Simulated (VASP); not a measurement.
Write the native input for VASP 6.6.1 that does the following.

- Task: single point
- Functional: PBE
- Potentials or basis: VASP PAW PBE potentials, release 64 (Zn, F)
- Cutoff: 520 eV
- k mesh: 4 × 4 × 4
- Occupations: gaussian, width 0.05 eV
- Spin: no spin polarisation
- Dipole correction: no
- Further INCAR settings: ALGO = Normal; EDIFF = 1e-06; NBANDS = 115

The structure of Zn7F16 (a cell with a defect) lies in POSCAR:

```
Zn7F16
1.0
    4.8002511520     -4.8002511520      0.0000000000
   -4.8002511520     -4.8002511520      0.0000000000
    0.0000000000      4.8002511520     -6.3503954162
Zn F
7 16
Direct
    0.0596400731      1.0596410830      0.1192820211
    0.7537294321      0.7537292237      0.5074584792
    0.4919209318      0.4919207235     -0.0161585214
    0.6274819466      0.1274826915      0.2549653831
    0.3647062914      0.8647061715      0.7294123746
    0.1268178486      0.6268175203      0.2536350722
    0.8811772972      0.3811772089      0.7623544178
    0.7557318295      0.4516171168      0.5114638990
    0.4921145951      0.1869072312     -0.0157709864
    0.2391512751      0.9313994294      0.4783023420
    0.0118700712      0.7172598295      0.0237393091
    0.3606872148      0.1278573139      0.2557146278
    0.0722546748      0.8628316425      0.7256633167
    0.8077324808      0.6226190416      0.2452381148
    0.6099609729      0.3913369954      0.7826737824
    0.7557318295      0.0598467822      0.5114638990
    0.4921145951      0.7973217507     -0.0157709864
    0.2391512751      0.5469028809      0.4783023420
    0.0118699671      0.3064795521      0.0237393091
    0.8950269696      0.1278579438      0.2557158875
    0.6534097393      0.8628321149      0.7256642615
    0.4375060190      0.6226190416      0.2452381148
    0.1727131220      0.3913368912      0.7826737824
```

One way to write it, as run:

INCAR

```
PREC     = Accurate       # precision mode
ENCUT    = 520            # plane-wave cutoff, eV
EDIFF    = 1E-6           # SCF threshold, eV
ISMEAR   = 0              # smearing method
SIGMA    = 0.05           # smearing width, eV
LREAL    = False          # projectors in reciprocal space
LASPH    = True           # aspherical terms in the spheres
NELM     = 120            # most SCF steps
ALGO     = Normal         # electronic algorithm
ISIF     = 2              # what is computed and relaxed
LWAVE    = False          # write WAVECAR
LCHARG   = False          # write CHGCAR
GGA      = PE             # functional
NBANDS   = 115            # bands
GGA_COMPAT= False
```

KPOINTS

```
regular mesh
0
Gamma
  4 4 4
```

Potentials or basis: VASP PAW PBE potentials, release 64 (Zn, F).

Run with:

```sh
$ cat potpaw_PBE.64/Zn/POTCAR potpaw_PBE.64/F/POTCAR > POTCAR
$ mpirun -np 1 vasp_std > vasp.out
```

Results of the run:

| Quantity | Value |
| --- | --- |
| Pressure | 1.2 GPa |
| Largest force | 1.609 eV/Å |
| Band gap on the k mesh | zero (bands 98 and 99 overlap by 0.09 eV) |

Wall time 36 min on 1 thread of Oxide Virtual Turin-like Processor (shared host), peak memory 0.6 GiB.
